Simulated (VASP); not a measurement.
HfMoC2: single point with PBEsol

The system is HfMoC2.

```xyz
4
Lattice="3.1914 0.0000 0.0000 0.0000 3.1914 0.0000 0.0000 0.0000 4.4852" Properties=species:S:1:pos:R:3 pbc="T T T"
Hf   -0.0278    0.0038   -0.0421
Mo    1.6183    1.5907    2.2672
C     1.5645    1.5231    0.0454
C     0.0362   -0.0202    2.2248
```

This cell differs from its parent crystal: atoms moved at random.

```
Program                : VASP 6.6.1
Task                   : single point
Functional             : PBEsol
Potentials or basis    : VASP PAW PBE potentials, release 64 (Hf_pv, Mo_sv, C)
Cutoff                 : 520 eV
k mesh                 : 8 × 8 × 6
Occupations            : fermi-dirac, width 0.05 eV
Spin                   : no spin polarisation
Dipole correction      : no
Further INCAR settings : ALGO = Normal; EDIFF = 1e-06; NBANDS = 24
```

- Pressure: -8.3 GPa
- Largest force: 1.274 eV/Å
- Band gap on the k mesh: zero (band 16 reaches 10.29 eV, above the bottom of band 17 at 7.93 eV)

Forces in eV/Å, atoms in the order of the input:
```
Hf   0.281 -0.817  0.936
Mo  -0.313 -0.153 -0.550
C    0.271  0.990 -0.514
C   -0.240 -0.020  0.128
```

Stress tensor (GPa, compression positive):
```
 -6.87   0.02   0.14
  0.02  -6.95   0.08
  0.14   0.08 -11.01
```

Levels at points of the mesh, in eV from the Fermi level:
| k point | band 12 | band 13 | band 14 | band 15 | band 16 | band 17 | band 18 | band 19 | band 20 | band 21 |
| --- | --- | --- | --- | --- | --- | --- | --- | --- | --- | --- |
| (0.00, 0.00, 0.00) | -1.45 | -1.41 | -1.18 | -1.13 | -0.57 | -0.42 | 0.07 | 0.17 | 0.31 | 0.69 |
| (0.50, 0.00, 0.00) | -4.86 | -4.34 | -3.67 | -3.62 | -0.40 | 0.98 | 2.19 | 3.08 | 3.29 | 4.38 |
| (0.00, 0.50, 0.00) | -4.85 | -4.27 | -3.73 | -3.65 | -0.41 | 0.99 | 2.14 | 3.08 | 3.38 | 4.35 |
| (0.50, 0.50, 0.00) | -3.76 | -3.74 | -1.21 | -1.04 | -1.03 | -0.91 | 1.16 | 1.43 | 2.54 | 4.09 |
| (0.00, 0.00, 0.50) | -3.52 | -2.31 | -2.20 | -1.68 | -1.67 | -1.31 | -0.27 | 1.96 | 2.16 | 4.06 |
| (0.50, 0.00, 0.50) | -5.17 | -5.12 | -4.28 | -4.20 | 1.04 | 1.11 | 1.78 | 4.54 | 5.19 | 5.22 |
| (0.00, 0.50, 0.50) | -5.16 | -5.12 | -4.31 | -4.21 | 1.04 | 1.10 | 1.77 | 4.50 | 5.20 | 5.28 |
| (0.50, 0.50, 0.50) | -4.36 | -4.18 | -4.06 | -4.06 | 1.01 | 1.03 | 1.44 | 3.09 | 3.23 | 3.60 |

Wall time 110 s on 1 thread of Intel(R) Xeon(R) Platinum 8259CL CPU @ 2.50GHz (Skylake/Cascade Lake) (shared host), peak memory 0.33 GiB.

Caveat: the cell differs from its parent crystal (atoms moved at random); the PAW data sets were made with another functional, which shifts forces and pressure a little; spin-orbit coupling is left out, which moves the levels of the heavy elements.
